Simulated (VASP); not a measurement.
**CdPtC2N2: single point with PBE**

The system is CdPtC2N2.

```
Cd Pt C N
1.0
     5.63451   -2.24169   -0.01242
     5.63451    2.24169   -0.01242
    -1.75606    0.00000    4.24751
Cd Pt C N
1 1 2 2
Direct
  0.00000 0.00000 0.00000
  0.50000 0.50000 0.50000
  0.20320 0.20320 0.20187
  0.79680 0.79680 0.79813
  0.31513 0.31513 0.31592
  0.68487 0.68487 0.68408
```

```yaml
Program: VASP 6.6.1
Task: single point
Functional: PBE
Potentials_or_basis: VASP PAW PBE potentials, release 64 (Cd, Pt, C, N)
Cutoff: 520 eV
k_mesh: 4 × 4 × 4
Occupations: gaussian, width 0.1 eV
Spin: no spin polarisation
Dipole_correction: no
Further_INCAR_settings: ALGO = Normal; EDIFF = 1e-06; NBANDS = 29
```

* Pressure: 0.5 GPa
* Largest force: 0.372 eV/Å
* Band gap on the k mesh: 0.81 eV (least direct gap 0.84 eV)

Forces on the atoms (eV/Å):
```
Cd   0.000  0.000  0.000
Pt   0.000  0.000  0.000
C   -0.270  0.000 -0.105
C    0.270  0.000  0.105
N    0.346  0.000  0.136
N   -0.346  0.000 -0.136
```

Stress tensor (GPa, compression positive):
```
1.46 0.00 0.56
0.00 0.03 0.00
0.56 0.00 0.13
```

Levels at points of the mesh, in eV from the valence-band top:
```
           k point  band 18  band 19  band 20  band 21  band 22  band 23
(0.00, 0.00, 0.00)    -0.51    -0.49    -0.48     2.32     2.49     5.38
(0.50, 0.00, 0.00)    -0.53    -0.44    -0.31     2.81     4.49     4.70
(0.50, 0.50, 0.00)    -0.40    -0.38     0.00     4.31     4.67     4.75
(0.00, 0.00, 0.50)    -0.53    -0.42    -0.37     2.77     4.50     4.76
(0.50, 0.00, 0.50)    -0.42    -0.37    -0.03     0.81     2.70     4.90
(0.50, 0.50, 0.50)    -0.56    -0.46    -0.39     2.81     4.60     4.81
```

It took 110 s on 1 thread of AMD EPYC 7R13 Processor (Zen 3), with other jobs on the host, peak memory 0.28 GiB.

Caveat: spin-orbit coupling is left out, which moves the levels of the heavy elements. A k mesh can miss the band edges.
